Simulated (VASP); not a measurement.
Set up this calculation in VASP 6.6.1, as the native input.

```
Task                            : G0W0 quasiparticle levels
Functional                      : PBE
Potentials or basis             : VASP PAW PBE potentials, release 64 (Be_GW, S_GW)
Cutoff                          : 500 eV
k mesh                          : 6 × 6 × 6
Occupations                     : gaussian, width 0.01 eV
Spin                            : no spin polarisation
Dipole correction               : no
GW scheme                       : G0W0
GW iterations                   : 1
Cutoff of the response function : 200
Frequency points                : 96
Empty bands                     : 213
Further INCAR settings          : ALGO = EVGW0; EDIFF = 1e-08; NBANDS = 217
```

BeS:

```
CELL_PARAMETERS angstrom
0.00000 2.43431 2.43431
2.43431 0.00000 2.43431
2.43431 2.43431 0.00000
ATOMIC_POSITIONS crystal
Be 0.00000 0.00000 0.00000
S 0.75000 0.75000 0.75000
```

These files were run (other wordings do the same):

POSCAR

```
BeS
1.0
    0.0000000000      2.4343058979      2.4343058979
    2.4343058979      0.0000000000      2.4343058979
    2.4343058979      2.4343058979      0.0000000000
Be S
1 1
Direct
    0.0000000000      0.0000000000      0.0000000000
    0.7500000000      0.7500000000      0.7500000000
```

INCAR.step1

```
ALGO = Normal ; EDIFF = 1E-8
ENCUT = 500 ; GGA = PE
ISMEAR = 0 ; LASPH = T
LCHARG = F ; LREAL = F
LWAVE = T ; NELM = 100
PREC = Accurate ; SIGMA = 0.01
```

INCAR.step2

```
ALGO = Exact ; EDIFF = 1E-8
ENCUT = 500 ; GGA = PE
ISMEAR = 0 ; ISTART = 1
LASPH = T ; LCHARG = F
LOPTICS = T ; LREAL = F
LWAVE = T ; NBANDS = 217
NELM = 1 ; PREC = Accurate
SIGMA = 0.01
```

INCAR.step3

```
ALGO = EVGW0 ; EDIFF = 1E-8
ENCUT = 500 ; ENCUTGW = 200
GGA = PE ; ISMEAR = 0
ISTART = 1 ; LASPH = T
LCHARG = F ; LREAL = F
LWAVE = F ; NBANDS = 217
NBANDSGW = 12 ; NELMGW = 1
NOMEGA = 96 ; OMEGAMAX = 20
PREC = Accurate ; PRECFOCK = Fast
SIGMA = 0.01
```

KPOINTS

```
k-points
0
Gamma
  6 6 6
```

Potentials or basis: VASP PAW PBE potentials, release 64 (Be_GW, S_GW).

The run is started by

```bash
$ cat potpaw_PBE.64/Be_GW/POTCAR potpaw_PBE.64/S_GW/POTCAR > POTCAR
$ cp INCAR.step1 INCAR
$ mpirun -np 1 vasp_std > vasp.out
$ cp INCAR.step2 INCAR
$ mpirun -np 1 vasp_std > vasp.out
$ cp INCAR.step3 INCAR
$ mpirun -np 1 vasp_std > vasp.out
```

Results of the run:

```yaml
Quasiparticle_gap: 4.53 eV
Least_direct_quasiparticle_gap: 7.27 eV
Band_gap_of_the_starting_levels_on_the_mesh: 3.13 eV
Least_direct_gap_of_the_starting_levels_on_the_mesh: 5.65 eV
```

Caveat: the k points lie up to 0.37 Å⁻¹ apart; bands, screening cutoff and mesh are small and nothing is extrapolated, so the quasiparticle values aren't converged.

It took 7.3 min on 1 thread of Intel(R) Xeon(R) 6975P-C (Granite Rapids) (shared host), peak memory 0.96 GiB.
